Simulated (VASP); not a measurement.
# Rh (Fm-3m) in VASP: elastic constants with LDA

Aim: the elastic constants of Rh with LDA.

Program: VASP 6.6.1. These are calculated values, not measurements. Logs are shortened: lines on timing, memory, paths and dates and some standing lists are left out, and cuts for length are marked.

## 1. The cell of the first run

It takes space group Fm-3m (No. 225, cubic). The conventional cell has a = 3.806 Å, b = 3.806 Å, c = 3.806 Å, α = 90.00°, β = 90.00°, γ = 90.00°. Within 3.5 Å of Rh (site symmetry m-3m) lie 12 Rh at 2.69 Å.

## 2. Elastic constants, LDA

Contents of INCAR:

```
ALGO = Normal
EDIFF = 1E-8
ENCUT = 600
IBRION = 6
ISIF = 3
ISMEAR = -1
LASPH = T
LCHARG = T
LREAL = F
LWAVE = F
NELM = 80
NFREE = 2
NSW = 1
POTIM = 0.015
PREC = Accurate
SIGMA = 0.15
```

Contents of KPOINTS:

```
k-points
0
Gamma
  18 18 18
```

Contents of POSCAR:

```
Rh
1.0
    0.0000000000      1.9029860900      1.9029860900
    1.9029860900      0.0000000000      1.9029860900
    1.9029860900      1.9029860900      0.0000000000
Rh
1
Direct
    0.0000000000      0.0000000000      0.0000000000
```

Potentials or basis: VASP PAW LDA potentials, release 64 (Rh_pv).

Started as:

```sh
> cat potpaw_LDA.64/Rh_pv/POTCAR > POTCAR
> mpirun -np 1 vasp_std > vasp.out
```

OUTCAR:

```text
EDIFF = 1E-8
   ENCUT = 600
   IBRION = 6
   ISIF = 3
   ISMEAR = -1
   LASPH = T
   LREAL = F
   NELM = 80
   NFREE = 2
   NSW = 1
   POTIM = 0.015
   PREC = Accurate

 ion  position               nearest neighbor table
   1  0.000  0.000  0.000-

  LATTYP: Found a face centered cubic cell.
 ALAT       =     3.8059721800

  Lattice vectors:

 A1 = (   0.0000000000,   1.9029860900,   1.9029860900)
 A2 = (   1.9029860900,   0.0000000000,   1.9029860900)
 A3 = (   1.9029860900,   1.9029860900,   0.0000000000)

Analysis of symmetry for initial positions (statically):
=====================================================================
 Subroutine PRICEL returns:
 Original cell was already a primitive cell.

 Routine SETGRP: Setting up the symmetry group for a
 face centered cubic supercell.

 Subroutine GETGRP returns: Found 48 space group operations
 (whereof 48 operations were pure point group operations)
 out of a pool of 48 trial point group operations.

The static configuration has the point symmetry O_h .

Analysis of symmetry for dynamics (positions and initial velocities):
=====================================================================
 Subroutine PRICEL returns:
 Original cell was already a primitive cell.

 Routine SETGRP: Setting up the symmetry group for a
 face centered cubic supercell.

 Subroutine GETGRP returns: Found 48 space group operations
 (whereof 48 operations were pure point group operations)
 out of a pool of 48 trial point group operations.

The dynamic configuration has the point symmetry O_h .

 Subroutine INISYM returns: Found 48 space group operations
 (whereof 48 operations are pure point group operations),
 and found     1 'primitive' translations

----------------------------------------------------------------------------------------

                                     Primitive cell

  volume of cell :      13.7828

  direct lattice vectors                    reciprocal lattice vectors
     0.000000000  1.902986090  1.902986090    -0.262744958  0.262744958  0.262744958
     1.902986090  0.000000000  1.902986090     0.262744958 -0.262744958  0.262744958
     1.902986090  1.902986090  0.000000000     0.262744958  0.262744958 -0.262744958

  length of vectors
     2.691228737  2.691228737  2.691228737     0.455087616  0.455087616  0.455087616

  position of ions in fractional coordinates (direct lattice)
     0.000000000  0.000000000  0.000000000

  ion indices of the primitive-cell ions
   primitive index   ion index
                 1           1

----------------------------------------------------------------------------------------

 KPOINTS: k-points

Automatic generation of k-mesh.
 Grid dimensions read from file:
 generate k-points for:   18   18   18

 Generating k-lattice:

  Cartesian coordinates                     Fractional coordinates (reciprocal lattice)
    -0.014596942  0.014596942  0.014596942     0.055555556  0.000000000  0.000000000
     0.014596942 -0.014596942  0.014596942     0.000000000  0.055555556  0.000000000
     0.014596942  0.014596942 -0.014596942     0.000000000  0.000000000  0.055555556

  Length of vectors
     0.025282645  0.025282645  0.025282645

  Shift w.r.t. Gamma in fractional coordinates (k-lattice)
     0.000000000  0.000000000  0.000000000

 Subroutine IBZKPT returns following result:
[... 96 lines left out ...]
  free energy    TOTEN  =        -8.71500085 eV

  energy without entropy =       -8.61334984  energy(sigma->0) =       -8.66417535

------------------------ aborting loop because EDIFF is reached ----------------------------------------

  FORCE on cell =-STRESS in cart. coord.  units (eV):
  Direction    XX          YY          ZZ          XY          YZ          ZX
  --------------------------------------------------------------------------------------
  -------------------------------------------------------------------------------------
  Total       -0.8767299     -0.8767299     -0.8767299      0.0000000     -0.0000000      0.0000000
  in kB     -101.9153356   -101.9153356   -101.9153356      0.0000000     -0.0000000      0.0000000
  external PRESSURE =    -101.9153356 kB  Pullay stress =       0.0000000 kB
[... 86 lines left out ...]
  FREE ENERGIE OF THE ION-ELECTRON SYSTEM (eV)
  ---------------------------------------------------
  free  energy   TOTEN  =        -8.7239839970 eV

  energy  without entropy=       -8.6248935741  energy(sigma->0) =       -8.67443879

[... ionic steps 4 to 12 ...]

--------------------------------------- Ionic step       13  -------------------------------------------

 number of electron      15.0000002 magnetization

------------------------ aborting loop because EDIFF is reached ----------------------------------------
[... 65 lines left out ...]
--------------------------------------- Ionic step       15  -------------------------------------------

 number of electron      15.0000001 magnetization

 Free energy of the ion-electron system (eV)
  ---------------------------------------------------
  ext. energy  EPLUGINS =         0.00000000
  ---------------------------------------------------
  free energy    TOTEN  =        -8.71500018 eV

  energy without entropy =       -8.61334921  energy(sigma->0) =       -8.66417469

 E-fermi :  11.6461     XC(G=0): -14.3357

 val. band max:       11.6431618685   @ k =  -0.4444   0.4444   0.1111
 cond. band min:      11.6532338729   @ k =   0.3333   0.1111   0.0000
 fundamental gap:      0.0100720044
 Fermi energy:        11.6461228067

 k-point     1 :       0.0000    0.0000    0.0000
  band No.  band energies     occupation
      1     -34.4922      2.00000
      2     -34.4922      2.00000
      3     -34.4922      2.00000
      4       3.6515      2.00000
      5       8.5690      2.00000
      6       8.5690      2.00000
      7       8.5690      2.00000
      8      10.6848      1.99671
      9      10.6848      1.99671
     10      27.6166      0.00000
     11      32.0270      0.00000
[... 309 lines left out ...]
 k-point    24 :      -0.2222    0.0556    0.0000
  band No.  band energies     occupation
      1     -34.8496      2.00000
      2     -34.5652      2.00000
      3     -34.5330      2.00000
      4       5.4866      2.00000
      5       8.2248      2.00000
      6       8.9673      2.00000
      7       9.0194      2.00000
      8      10.4858      1.99913
      9      11.1691      1.92014
     10      27.0687      0.00000
     11      29.3310      0.00000

 [... further k-points ...]

------------------------ aborting loop because EDIFF is reached ----------------------------------------

  FORCE on cell =-STRESS in cart. coord.  units (eV):
  Direction    XX          YY          ZZ          XY          YZ          ZX
  --------------------------------------------------------------------------------------
  -------------------------------------------------------------------------------------
  Total       -0.8767914     -0.8767914     -0.8767914     -0.0000000      0.0000000     -0.0000000
  in kB     -101.9224930   -101.9224930   -101.9224930     -0.0000000      0.0000000     -0.0000000
  external PRESSURE =    -101.9224930 kB  Pullay stress =       0.0000000 kB
[... 16 lines left out ...]
  FREE ENERGIE OF THE ION-ELECTRON SYSTEM (eV)
  ---------------------------------------------------
  free  energy   TOTEN  =        -8.7150001761 eV

  energy  without entropy=       -8.6133492060  energy(sigma->0) =       -8.66417469

 INTERNAL STRAIN TENSORS FROM STRAINED CELLS
 ============================================

 INTERNAL STRAIN TENSOR FOR ION    1 for displacements in x,y,z  (eV/Angst):
          X           Y           Z          XY          YZ          ZX
  --------------------------------------------------------------------------------
  x     0.00000     0.00000    -0.00000    -0.00000     0.00000     0.00000
  y    -0.00000    -0.00000     0.00000    -0.00000     0.00000     0.00000
  z    -0.00000     0.00000     0.00000    -0.00000    -0.00000     0.00000

 INTERNAL STRAIN TENSORS FROM DISPLACED ATOMS
 ============================================

 INTERNAL STRAIN TENSOR FOR ION    1 for displacements in x,y,z  (eV/Angst):
          X           Y           Z          XY          YZ          ZX
  --------------------------------------------------------------------------------
  x     0.00000     0.00000     0.00000     0.00000     0.00000     0.00000
  y     0.00000     0.00000     0.00000     0.00000     0.00000     0.00000
  z     0.00000     0.00000     0.00000     0.00000     0.00000     0.00000

 Eigenvectors and eigenvalues of the dynamical matrix
 ----------------------------------------------------

   1 f/i=    0.000000 THz     0.000000 2PiTHz    0.000000 cm-1     0.000000 meV
             X         Y         Z           dx          dy          dz
      0.000000  0.000000  0.000000     1.000000    0.000000    0.000000

   2 f/i=    0.000000 THz     0.000000 2PiTHz    0.000000 cm-1     0.000000 meV
             X         Y         Z           dx          dy          dz
      0.000000  0.000000  0.000000     0.000000    1.000000    0.000000

   3 f/i=    0.000000 THz     0.000000 2PiTHz    0.000000 cm-1     0.000000 meV
             X         Y         Z           dx          dy          dz
      0.000000  0.000000  0.000000     0.000000    0.000000    1.000000

--------------------------------------------------------------------------------------------------------

 ELASTIC MODULI CONTR FROM IONIC RELAXATION (kBar)
 Direction    XX          YY          ZZ          XY          YZ          ZX
 --------------------------------------------------------------------------------
 XX           0.0000      0.0000      0.0000      0.0000      0.0000      0.0000
 YY           0.0000      0.0000      0.0000      0.0000      0.0000      0.0000
 ZZ           0.0000      0.0000      0.0000      0.0000      0.0000      0.0000
 XY           0.0000      0.0000      0.0000      0.0000      0.0000      0.0000
 YZ           0.0000      0.0000      0.0000      0.0000      0.0000      0.0000
 ZX           0.0000      0.0000      0.0000      0.0000      0.0000      0.0000
 --------------------------------------------------------------------------------

 TOTAL ELASTIC MODULI (kBar)
 Direction    XX          YY          ZZ          XY          YZ          ZX
 --------------------------------------------------------------------------------
 XX        4263.4677   1888.7255   1888.7255      0.0000      0.0000     -0.0000
 YY        1888.7255   4263.4677   1888.7255     -0.0000     -0.0000     -0.0000
 ZZ        1888.7255   1888.7255   4263.4677      0.0000      0.0000      0.0000
 XY           0.0000     -0.0000      0.0000   1855.1896     -0.0000      0.0000
 YZ           0.0000     -0.0000      0.0000     -0.0000   1855.1896      0.0000
 ZX          -0.0000     -0.0000      0.0000      0.0000      0.0000   1855.1896
 --------------------------------------------------------------------------------
```

Wall time 8.6 min (1 thread of Intel Xeon 6975P-C (Granite Rapids), shared host); peak memory 0.6 GiB.

What came out:

- Elastic constants C11, C12, C44: 416, 179, 186 GPa
- Voigt bulk modulus: 258 GPa

Elastic tensor in Voigt notation (GPa, in the Cartesian axes of the cell as first typed):
```
416 179 179   0   0   0
179 416 179   0   0   0
179 179 416   0   0   0
  0   0   0 186   0   0
  0   0   0   0 186   0
  0   0   0   0   0 186
```

Clamped-ion elastic tensor (GPa):
```
416 179 179   0   0   0
179 416 179   0   0   0
179 179 416   0   0   0
  0   0   0 186   0   0
  0   0   0   0 186   0
  0   0   0   0   0 186
```

On the elastic constants: the cell is under a tension of 10.2 GPa (a pressure of −10.2 GPa), the mean of the first three numbers on the first "in kB" line of OUTCAR. With IBRION = 6, VASP's tables follow a convention in which the nine constants of the upper-left block (C11, C12, …, C33) lack the cell's pressure, while stability, moduli and sound speeds follow from the slopes of stress against strain, which include it. So 10.2 GPa was taken from those nine, and the others, such as C44, are unchanged. That makes C11 416 GPa in place of 426, and the Voigt bulk modulus 258 GPa in place of 268. The table in the OUTCAR excerpt is as VASP printed it.

Caveat: the cell is under stress, which shifts elastic constants.
